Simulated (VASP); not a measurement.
The system is NbTeN.

```xyz
6
Lattice="3.5843 0.0000 0.0000 0.0000 3.5843 0.0000 0.0000 0.0000 9.5461" Properties=species:S:1:pos:R:3 pbc="T T T"
Nb    1.7921    0.0000    1.0918
Nb    0.0000    1.7921    8.4543
Te    1.7921    0.0000    6.6692
Te    0.0000    1.7921    2.8769
N     1.7921    1.7921    0.0000
N     0.0000    0.0000    0.0000
```

Base run:

* Program: VASP 6.6.1
* Functional: PBE
* Potentials or basis: VASP PAW PBE potentials, release 64 (Nb_sv, Te, N)
* Cutoff: 600 eV
* k mesh: 6 × 6 × 2
* Occupations: fermi-dirac, width 0.1 eV
* Spin: no spin polarisation

Its results: band gap on the k mesh zero (bands 24 and 25 overlap by 0.40 eV); pressure -2.2 GPa; largest force 0.675 eV/Å.

Q: The run is repeated on the same cell with these changes: dispersion from none to D3(BJ). What comes out?

A: Band gap on the k mesh zero (bands 24 and 25 overlap by 0.40 eV); pressure -5.4 GPa; largest force 0.731 eV/Å.

Dispersion adds attraction, which lowers the pressure at fixed volume and, as a term added to the energy, leaves the levels alone.

Caveats: spin-orbit coupling is left out, which moves the levels of the heavy elements; this functional lacks dispersion, which binds layers or chains, so the pressure and a relaxed spacing across them are unreliable (at least some runs); three body term missing (at least some runs); the cell stands under tension (at least some runs).

Wall times with 6 atoms in the input: PBE single point, 2.1 min; PBE+D3(BJ) single point, 2.3 min. They ran on one MPI rank of Intel Xeon 8481C. Launch command: `mpirun -np 1 vasp_std > vasp.out`. The times give a sense of scale, and aren't a controlled comparison. The hosts were shared, so the times are rough.
